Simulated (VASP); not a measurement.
# ScHO2 (P1) in VASP: a series of runs, part 2 of 2

VASP 6.6.1. Earlier steps stand in the parts before.

**4. Single point, PBEsol (all Sc atoms moved -0.150 Å, as atom 1 along Cartesian [1 1 1])**

Input file INCAR:

```
PREC = Accurate ; ENCUT = 520
EDIFF = 1E-7 ; ISMEAR = 0
SIGMA = 0.05 ; LREAL = False
LASPH = True ; NELM = 100
ALGO = Normal ; ISIF = 2
LWAVE = False ; LCHARG = False
GGA = PS ; NBANDS = 20
```

Input file KPOINTS:

```
Automatic mesh
0
Gamma
  9 9 9
```

Input file POSCAR:

```
ScHO2
1.0
    1.6165890435      0.9333381194      4.5309241552
   -1.6165890435      0.9333381194      4.5309241552
    0.0000000000     -1.8666762389      4.5309241552
Sc H O
1 1 2
Direct
   -0.0486214567      0.0049496971      0.0245581004
    0.5000000000      0.5000000000      0.5000000000
    0.5897010000      0.5897010000      0.5897010000
    0.4102990000      0.4102990000      0.4102990000
```

Potentials or basis: VASP PAW PBE potentials, release 64 (Sc_sv, H, O).

On the command line:

```sh
$ cat potpaw_PBE.64/Sc_sv/POTCAR potpaw_PBE.64/H/POTCAR potpaw_PBE.64/O/POTCAR > POTCAR
$ mpirun -np 1 vasp_std > vasp.out
```

OUTCAR:

```text
PREC = Accurate
   ENCUT = 520
   EDIFF = 1E-7
   ISMEAR = 0
   LREAL = False
   LASPH = True
   NELM = 100
   ISIF = 2
   GGA = PS

 ion  position               nearest neighbor table
   1  0.951  0.005  0.025-   3 2.02   3 2.07   4 2.08   3 2.20   4 2.21   4 2.26
   2  0.500  0.500  0.500-   3 1.22   4 1.22
   3  0.590  0.590  0.590-   2 1.22   1 2.02   1 2.07   1 2.20
   4  0.410  0.410  0.410-   2 1.22   1 2.08   1 2.21   1 2.26

  LATTYP: Found a trigonal (rhomboedric) cell.
 ALAT       =     4.9003830341
 COS(alpha) =     0.7823447222

  Lattice vectors:

 A1 = (   1.6165890435,   0.9333381194,   4.5309241552)
 A2 = (  -1.6165890435,   0.9333381194,   4.5309241552)
 A3 = (   0.0000000000,  -1.8666762389,   4.5309241552)

Analysis of symmetry for initial positions (statically):
=====================================================================
 Subroutine PRICEL returns:
 Original cell was already a primitive cell.

 Routine SETGRP: Setting up the symmetry group for a
 trigonal (rhombohedral) supercell.

 Subroutine GETGRP returns: Found  1 space group operations
 (whereof  1 operations were pure point group operations)
 out of a pool of 12 trial point group operations.

The static configuration has the point symmetry C_1 .

Analysis of symmetry for dynamics (positions and initial velocities):
=====================================================================
 Subroutine PRICEL returns:
 Original cell was already a primitive cell.

 Routine SETGRP: Setting up the symmetry group for a
 trigonal (rhombohedral) supercell.

 Subroutine GETGRP returns: Found  1 space group operations
 (whereof  1 operations were pure point group operations)
 out of a pool of 12 trial point group operations.

The dynamic configuration has the point symmetry C_1 .

 Subroutine INISYM returns: Found  1 space group operations
[... 118 lines left out ...]
   IALGO  =     38    algorithm
   IMIX   =      4    mixing-type and parameters
     AMIX     =   0.40;   BMIX     =  1.00
     AMIX_MAG =   1.60;   BMIX_MAG =  1.00
  volume/ion in A,a.u.               =      10.25        69.20
  Fermi-wavevector in a.u.,A,eV,Ry     =   1.369261  2.587529 25.509246  1.874877
  Thomas-Fermi vector in A             =   2.495152
   LORBIT       =      0    0 simple, 1 ext, 2 COOP (PROOUT), +10 PAW based schemes
   GGA     = PS    functional components
   LHFCALC =     F    Hartree Fock is set to
   AEXX    =    0.0000 exact exchange contribution
   IVDW    =     0    specifies the selected vdW correction
   LEPSILON=     F    determine dielectric tensor
   LRPA    =     F    only Hartree local field effects (RPA)
 non-spin polarized calculation
 Gauss-broadening in eV      SIGMA  =   0.05
  energy-cutoff  :      520.00
  volume of cell :       41.02
 maximum number of plane-waves:      1122
   NGX = 19   NGY = 19   NGZ = 19

 number of electron      24.0000000 magnetization

 Free energy of the ion-electron system (eV)
  ---------------------------------------------------
  ext. energy  EPLUGINS =         0.00000000
  ---------------------------------------------------
  free energy    TOTEN  =       -30.76191241 eV

  energy without entropy =      -30.76191241  energy(sigma->0) =      -30.76191241

 E-fermi :   1.4573     XC(G=0): -10.3830

 val. band max:        1.2442973272   @ k =  -0.0000  -0.1111   0.1111
 cond. band min:       5.2523120892   @ k =   0.4444   0.4444  -0.0000
 fundamental gap:      4.0080147620
 Fermi energy:         1.4573357652

 k-point     1 :       0.0000    0.0000    0.0000
  band No.  band energies     occupation
      1     -45.8528      2.00000
      2     -24.7266      2.00000
      3     -24.3922      2.00000
      4     -24.3812      2.00000
      5     -16.3041      2.00000
      6     -14.0087      2.00000
[... 541 lines left out ...]
     19      13.8607      0.00000
     20      15.0782      0.00000

 [... further k-points ...]

------------------------ aborting loop because EDIFF is reached ----------------------------------------

  FORCE on cell =-STRESS in cart. coord.  units (eV):
  Direction    XX          YY          ZZ          XY          YZ          ZX
  --------------------------------------------------------------------------------------
  -------------------------------------------------------------------------------------
  Total       -1.0349869     -0.4509094     -1.1074132     -0.1831970      0.2441663      0.0372062
  in kB      -40.4267453    -17.6125886    -43.2557270     -7.1557026      9.5371727      1.4532815
  external PRESSURE =     -33.7650203 kB  Pullay stress =       0.0000000 kB

 VOLUME and BASIS-vectors are now :
 -----------------------------------------------------------------------------
  energy-cutoff  :      520.00
  volume of cell :       41.02
      direct lattice vectors                 reciprocal lattice vectors
     1.616589044  0.933338119  4.530924155     0.309293201  0.178570513  0.073568509
    -1.616589044  0.933338119  4.530924155    -0.309293201  0.178570513  0.073568509
     0.000000000 -1.866676239  4.530924155     0.000000000 -0.357141026  0.073568509

 POSITION                                       TOTAL-FORCE (eV/Angst)
 -----------------------------------------------------------------------------------
      1.52999      0.84674      4.44432         0.468262      0.537826      1.289136
      0.00000     -0.00000      6.79639        -0.022017     -0.021377     -0.653515
      0.00000     -0.00000      8.01567        -0.261407     -0.389207     -0.255081
      0.00000     -0.00000      5.57710        -0.184838     -0.127241     -0.380540
 -----------------------------------------------------------------------------------
    total drift:                               -0.000028      0.000019      0.000046

  FREE ENERGIE OF THE ION-ELECTRON SYSTEM (eV)
  ---------------------------------------------------
  free  energy   TOTEN  =       -30.7619124075 eV

  energy  without entropy=      -30.7619124075  energy(sigma->0) =      -30.76191241
```

It took 4.9 min on 1 thread of AMD EPYC 9R45 (Zen 5), shared host; peak memory 0.4 GiB.

Results:

```
Free energy            : -30.7619 eV
Pressure               : -3.4 GPa
Largest force          : 1.473 eV/Å
Band gap on the k mesh : 4.01 eV (least direct gap 4.42 eV)
```

Forces in eV/Å, atoms in the order of the input:
```
Sc   0.468  0.538  1.289
H   -0.022 -0.021 -0.654
O   -0.261 -0.389 -0.255
O   -0.185 -0.127 -0.381
```

Stress tensor (GPa, compression positive):
```
-4.04 -0.72  0.15
-0.72 -1.76  0.95
 0.15  0.95 -4.33
```

Levels at points of the mesh, in eV from the valence-band top:
| k point | band 10 | band 11 | band 12 | band 13 | band 14 | band 15 |
| --- | --- | --- | --- | --- | --- | --- |
| (0.00, 0.00, 0.00) | -0.55 | -0.44 | -0.16 | 4.65 | 4.83 | 4.93 |

Caveat: the cell differs from its parent crystal (all Sc atoms moved -0.150 Å, as atom 1 along Cartesian [1 1 1]); the cell stands under tension; the PAW data sets were made with another functional, which shifts forces and pressure a little. A k mesh can miss the band edges.

**5. The runs side by side**

```tsv
cell	gap on the mesh (eV)	pressure (GPa)	largest force (eV/Å)
as given, atomic positions A	4.04	-1.7	2.31
as given, atomic positions B	4.03	0.7	3.26
as given, atomic positions C	4.01	-3.4	1.47
```

Alike in all rows: task single point; level PBEsol; potentials or basis VASP PAW PBE potentials, release 64 (Sc_sv, H, O); no spin polarisation; k mesh 9 × 9 × 9; cutoff (eV) 520; smearing gaussian 0.05 eV.

Caveats: the PAW data sets were made with another functional, which shifts forces and pressure a little; the stress differs along the axes, from -4 to 2 GPa (at least some runs); the stress differs along the axes, from -3 to 7 GPa (at least some runs); the cell stands under tension (at least some runs).

Total energies depend on the potentials used, so only differences within one code and one set of settings carry meaning.
